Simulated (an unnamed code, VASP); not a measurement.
One calculation of HfSnO4, two programs

The input INCAR:

```
SYSTEM = HfSnO4
PREC = Accurate
ENCUT = 600
EDIFF = 1E-6
ISMEAR = 0
SIGMA = 0.02
LREAL = .FALSE.
LASPH = .TRUE.
NELM = 100
ALGO = Normal
ISIF = 3
LWAVE = .FALSE.
LCHARG = .FALSE.
GGA = PE
IBRION = 2
NSW = 100
EDIFFG = -0.01
```

Contents of KPOINTS:

```
regular mesh
0
G
  8 8 6
  0 0 0
```

File POSCAR:

```
HfSnO4
1.0
    3.5998556491      0.0000000000      0.0000000000
    0.0000000000      3.5998556491      0.0000000000
    0.0000000000      0.0000000000      5.4270465002
Hf Sn O
1 1 4
Direct
    0.5000000000      0.5000000000      0.5000000000
    0.0000000000      0.0000000000      0.0000000000
    0.0000000000      0.5000000000      0.6782039254
    0.5000000000      0.0000000000      0.8157337321
    0.5000000000      0.0000000000      0.3217960746
    0.0000000000      0.5000000000      0.1842662679
```

Input for the unnamed code:

```yaml
crystal:
  lattice:
    - [3.5998556491, 0.0, 0.0]
    - [0.0, 3.5998556491, 0.0]
    - [0.0, 0.0, 5.4270465002]
  atoms:
    - { symbol: Hf, position: [0.5, 0.5, 0.5] }
    - { symbol: Sn, position: [0.0, 0.0, 0.0] }
    - { symbol: O, position: [0.0, 0.5, 0.6782039254] }
    - { symbol: O, position: [0.5, 0.0, 0.8157337321] }
    - { symbol: O, position: [0.5, 0.0, 0.3217960746] }
    - { symbol: O, position: [0.0, 0.5, 0.1842662679] }
basis:
  ecutwfc: 420
kpoints:
  mp_grid: { grid: [8, 8, 6] }
hamiltonian:
  xc: pbe
scf:
  occupations: { method: gaussian, width: 0.02 }
output:
  forces: true
  stress: true
  eigenvalues: true
  write_density: true
  write_potential: true
  elf: true
  volumetric_format: npy
relax:
  adjacent_minimum: "off"
  f_tol: 0.01
  max_steps: 80
  cell: { stress_tol: 0.05 }
```

Alike in both runs: task relaxation of cell and atoms; functional PBE; k mesh 8 × 8 × 6; occupations gaussian, width 0.02 eV; no spin polarisation.

|  | VASP | unnamed code |
| --- | --- | --- |
| version | VASP 6.6.1 | unnamed code |
| potentials or method | VASP PAW PBE potentials, release 64 (Hf_pv, Sn_d, O) | scalar-relativistic, plane waves, PAW |
| plane-wave cutoff (eV) | 600 | 420 |
| valence electrons in the cell | 48 | 64 |

```tsv
	VASP	unnamed code	unnamed code less VASP
gap on the k mesh at the Fermi level, each at its own relaxed structure (eV)	1.77	1.78	+0.006
relaxed volume (Å³/atom)	11.62	11.72	+0.104
relaxed length of the cell vector where the two differ most in proportion (Å)	5.401	5.427	+0.0265
```

VASP's potentials hold 48 valence electrons a cell and the unnamed code's 64, so a difference there can come from the potentials and not from the codes.

Neither program's run includes spin-orbit coupling.

Cost of the runs:

- unnamed code: 13 s of wall time on 1 thread of an AMD EPYC 9R45 (Zen 5), started by `dft run input.yaml --threads 1 --pin off --max-ram 2560MiB --backend cpu --events-out ev --progress --plain --runs-dir out`.

Each run was timed once on a host shared with other jobs, which can slow it. The unnamed code's time covers its whole relaxation, of 2 steps. The unnamed code was a development build.
